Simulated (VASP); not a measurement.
Runs of VASP 6.6.1 on Mg. The structure is that of space group Fm-3m (No. 225), or close to it. The cells are those of the table. 

```csv
task,cell,cutoff (eV),gap on the mesh (eV),pressure (GPa)
electric field gradients,"a = 3.222, b = 3.222, c = 3.269 Å, angles 59.5, 59.5, 61.0°, 1 atom",520,none,-3.4
electric field gradients,"a = 3.190, b = 3.190, c = 3.174 Å, angles 60.2, 60.2, 59.7°, 1 atom",520,none,-2.0
electric field gradients,"a = 3.158, b = 3.158, c = 3.174 Å, angles 59.8, 59.8, 60.3°, 1 atom",520,none,-1.3
single point,"a = 3.127 Å, angles 62.0°, 1 atom",520,none,(b)
single point,"a = 3.142 Å, angles 61.3°, 1 atom",520,none,-1.6
single point,"a = 3.206 Å, angles 58.7°, 1 atom",520,none,-1.6
electric field gradients,"a = 3.142, b = 3.142, c = 3.110 Å, angles 60.3, 60.3, 59.3°, 1 atom",520,none,-0.2
single point,"a = 3.127, b = 3.127, c = 3.174 Å, angles 59.5, 59.5, 61.0°, 1 atom",600,none,-0.6
electric field gradients,"a = 3.190, b = 3.190, c = 3.206 Å, angles 59.8, 59.8, 60.3°, 1 atom",520,none,-2.3
single point,"a = 3.190 Å, angles 59.3°, 1 atom",520,none,(a)
single point,"a = 3.142, b = 3.142, c = 3.110 Å, angles 60.3, 60.3, 59.3°, 1 atom",600,none,-0.2
```

Alike in all rows: level LDA; potentials or basis VASP PAW LDA potentials, release 64 (Mg); no spin polarisation; k mesh 16 × 16 × 16; smearing fermi-dirac 0.03 eV.

Question: Fill in the values left out.

Answer: (a) -1.7; (b) -1.5.

Caveats: the cell stands under tension (at least some runs).

A gap of «none» marks levels without a gap at the run's occupations.

Timing: 11 timed runs behind this took 16 s to 1.9 min of wall time each (median 23 s), on one MPI rank of various Intel Xeon processors. Launch command: `mpirun -np 1 vasp_std > vasp.out`. The hosts were shared with other jobs, which can slow a run.
